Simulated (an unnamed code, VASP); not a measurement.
Two plane-wave programs on Sr

```xyz
2
Lattice="4.4178 0.0000 0.0000 -2.2089 3.8259 0.0000 0.0000 0.0000 6.6975" Properties=species:S:1:pos:R:3 pbc="T T T"
Sr    0.0000    2.5506    1.6744
Sr    2.2089    1.2753    5.0231
```

Change from the starting cell: strain +0.025 along x and y, -0.050 along z, atoms carried along.

Alike in both runs: task single point; functional r2SCAN; k mesh 12 × 12 × 8; occupations gaussian, width 0.15 eV; no spin polarisation.

|  | VASP | unnamed code |
| --- | --- | --- |
| version | VASP 6.6.1 | unnamed code |
| potentials or method | VASP PAW PBE potentials, release 64 (Sr_sv) | scalar-relativistic, plane waves, PAW |
| plane-wave cutoff (eV) | 520 | 500 |
| valence electrons in the cell | 20 | 20 |

|  | VASP | unnamed code | unnamed code less VASP |
| --- | --- | --- | --- |
| gap on the k mesh at the Fermi level (eV) | none | none | - |
| pressure (GPa) | 0.2 | 0.2 | -0.02 |
| traceless stress, the component that is largest in VASP (GPa) | 1.04 | 1.04 | -0.003 |

VASP's potentials were made for PBE, not for r2SCAN. A gap of «none» marks a metal or a gap that the smearing closes.

Cost of the runs:

|  | VASP | unnamed code |
| --- | --- | --- |
| wall time | not given | 33 s |
| run on | 1 core | 1 thread |
| processor | Intel Xeon Platinum 8259CL (Skylake/Cascade Lake) | Arm Neoverse V1 |
| launch command | `mpirun -np 1 vasp_std > vasp.out` | `dft run input.yaml --threads 1 --pin off --max-ram 2560MiB --backend cpu --events-out ev --progress --plain --runs-dir out` |

Each run was timed once on a shared host, so it is rough. A time includes anything else that the run computed. The unnamed code was a development build. These times show the scale of the cost.
